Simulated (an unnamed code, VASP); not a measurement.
One calculation of BaTiO3, two programs

The input INCAR:

```
SYSTEM = BaTiO3
ALGO = Normal
EDIFF = 1E-6
EDIFFG = -0.005
ENCUT = 600
GGA = PE
IBRION = 2
ISIF = 3
ISMEAR = 0
LASPH = .TRUE.
LCHARG = .FALSE.
LREAL = .FALSE.
LWAVE = .FALSE.
NELM = 100
NSW = 100
PREC = Accurate
SIGMA = 0.02
```

File KPOINTS:

```
k-points
0
G
  8 8 8
  0 0 0
```

File POSCAR:

```
BaTiO3
1.0
    3.9841000000      0.0000000000      0.0000000000
    0.0000000000      2.8370500000      2.8458000000
    0.0000000000     -2.8370500000      2.8458000000
Ba Ti O
1 1 3
Direct
    0.0000000000      0.0000000000      0.0000000000
    0.5000000000      0.5079000000      0.5079000000
    0.0000000000      0.4921000000      0.4921000000
    0.5000000000      0.5025100000      0.9937100000
    0.5000000000      0.9937100000      0.5025100000
```

Input for the unnamed code:

```yaml
crystal:
  lattice:
    - [3.9841, 0.0, 0.0]
    - [0.0, 2.83705, 2.8458]
    - [0.0, -2.83705, 2.8458]
  atoms:
    - { symbol: Ba, position: [0.0, 0.0, 0.0] }
    - { symbol: Ti, position: [0.5, 0.5079, 0.5079] }
    - { symbol: O, position: [0.0, 0.4921, 0.4921] }
    - { symbol: O, position: [0.5, 0.50251, 0.99371] }
    - { symbol: O, position: [0.5, 0.99371, 0.50251] }
basis:
  ecutwfc: 420
kpoints:
  mp_grid: { grid: [8, 8, 8] }
hamiltonian:
  xc: pbe
scf:
  occupations: { method: gaussian, width: 0.02 }
output:
  forces: true
  stress: true
  eigenvalues: true
relax:
  adjacent_minimum: "off"
  f_tol: 0.005
  max_steps: 80
  cell: { stress_tol: 0.05 }
```

Alike in both runs: task relaxation of cell and atoms; functional PBE; k mesh 8 × 8 × 8; occupations gaussian, width 0.02 eV; no spin polarisation.

|  | VASP | unnamed code |
| --- | --- | --- |
| version | VASP 6.6.1 | unnamed code |
| potentials or method | VASP PAW PBE potentials, release 64 (Ba_sv, Ti_sv, O) | scalar-relativistic, plane waves, PAW |
| plane-wave cutoff (eV) | 600 | 420 |
| valence electrons in the cell | 40 | 40 |

|  | VASP | unnamed code | unnamed code less VASP |
| --- | --- | --- | --- |
| gap on the k mesh at the Fermi level, each at its own relaxed structure (eV) | 2.34 | 2.39 | +0.049 |
| relaxed volume (Å³/atom) | 13.54 | 13.39 | -0.145 |
| relaxed length of the cell vector where the two differ most in proportion (Å) | 4.124 | 4.106 | -0.0179 |

Spin-orbit coupling is off throughout.

Time and hardware:

|  | unnamed code | VASP |
| --- | --- | --- |
| wall time | 129 s | not given |
| run on | 2 threads | 1 core |
| processor | Arm Neoverse V2 | AMD EPYC 9R45 (Zen 5) |
| launch command | `dft run input.yaml --threads 2 --pin off --max-ram 5120MiB --backend cpu --events-out ev --progress --plain --runs-dir out` | `mpirun -np 1 vasp_std > vasp.out` |

Each run was timed once on a host shared with other jobs, which can slow it. The unnamed code's time covers its whole relaxation, of 15 steps. The unnamed code was a development build. These times show the scale of the cost.
